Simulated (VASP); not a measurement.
Set up this calculation in VASP 6.6.1, as the native input.

| Property | Result |
| --- | --- |
| Task | single point |
| Functional | PBE |
| Potentials or basis | VASP PAW PBE potentials, release 64 (Si, C) |
| Cutoff | 600 eV |
| k mesh | 10 × 10 × 10 |
| Occupations | gaussian, width 0.02 eV |
| Spin | no spin polarisation |
| Dipole correction | no |
| Further INCAR settings | ALGO = Normal; EDIFF = 1e-06; NBANDS = 11 |

The structure of SiC lies in POSCAR:

```
SiC
1.0
    0.0000000000      2.1677229456      2.1677229456
    2.1677229456      0.0000000000      2.1677229456
    2.1677229456      2.1677229456      0.0000000000
Si C
1 1
Direct
    0.0000000000      0.0000000000      0.0000000000
    0.2500000000      0.2500000000      0.2500000000
```

These files were run (other wordings do the same):

INCAR

```
SYSTEM = SiC
  PREC = Accurate
  ENCUT = 600
  EDIFF = 1E-6
  ISMEAR = 0
  SIGMA = 0.02
  LREAL = .False.
  LASPH = .True.
  NELM = 120
  ALGO = Normal
  ISIF = 2
  LWAVE = .False.
  LCHARG = .False.
  GGA = PE
  NBANDS = 11
  GGA_COMPAT = .False.
```

KPOINTS

```
regular mesh
0
Gamma
  10 10 10
  0 0 0
```

Potentials or basis: VASP PAW PBE potentials, release 64 (Si, C).

The run is started by

```sh
$ cat potpaw_PBE.64/Si/POTCAR potpaw_PBE.64/C/POTCAR > POTCAR
$ mpirun -np 1 vasp_std > vasp.out
```

Results of the run:

```json
{
 "Pressure": "6.7 GPa",
 "Band gap on the k mesh": "1.34 eV (least direct gap 4.56 eV)"
}
```

Caveat: the cell stands under pressure.

It took 6.7 s on 1 thread of Intel Xeon 8481C, on a shared host, peak memory 0.14 GiB.
